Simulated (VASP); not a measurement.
Set up this calculation in VASP 6.6.1, as the native input.

```yaml
Task: single point
Functional: PBE
Potentials_or_basis: VASP PAW PBE potentials, release 64 (Mg, Be)
Cutoff: 520 eV
k_mesh: 18 × 18 × 18
Occupations: fermi-dirac, width 0.1 eV
Spin: no spin polarisation
Dipole_correction: no
Further_INCAR_settings: ALGO = Normal; EDIFF = 1e-07; NBANDS = 9
```

The structure of MgBe lies in POSCAR:

```
MgBe
1.0
    3.0854793228      0.0000000000      0.0000000000
    0.0000000000      3.0854793228      0.0000000000
    0.0000000000      0.0000000000      3.0854793228
Mg Be
1 1
Direct
    0.5000000000      0.5000000000      0.5000000000
    0.0000000000      0.0000000000      0.0000000000
```

One way to write it, as run:

INCAR

```
SYSTEM = MgBe
ALGO = Normal
EDIFF = 1E-7
ENCUT = 520
GGA = PE
ISIF = 2
ISMEAR = -1
LASPH = .True.
LCHARG = .True.
LELF = .True.
LREAL = .False.
LVHAR = .True.
LWAVE = .False.
NBANDS = 9
NELM = 60
PREC = Accurate
SIGMA = 0.1
```

KPOINTS

```
k-points
0
Gamma
  18 18 18
  0 0 0
```

Potentials or basis: VASP PAW PBE potentials, release 64 (Mg, Be).

Launch:

```sh
$ cat potpaw_PBE.64/Mg/POTCAR potpaw_PBE.64/Be/POTCAR > POTCAR
$ mpirun -np 1 vasp_std > vasp.out
```

Results of the run:

| Item | Value |
| --- | --- |
| Pressure | -0.1 GPa |
| Band gap on the k mesh | zero (bands 2 and 3 overlap by 5.23 eV) |

It took 18 s on 1 thread of Intel Xeon 8481C (shared host), peak memory 0.19 GiB.
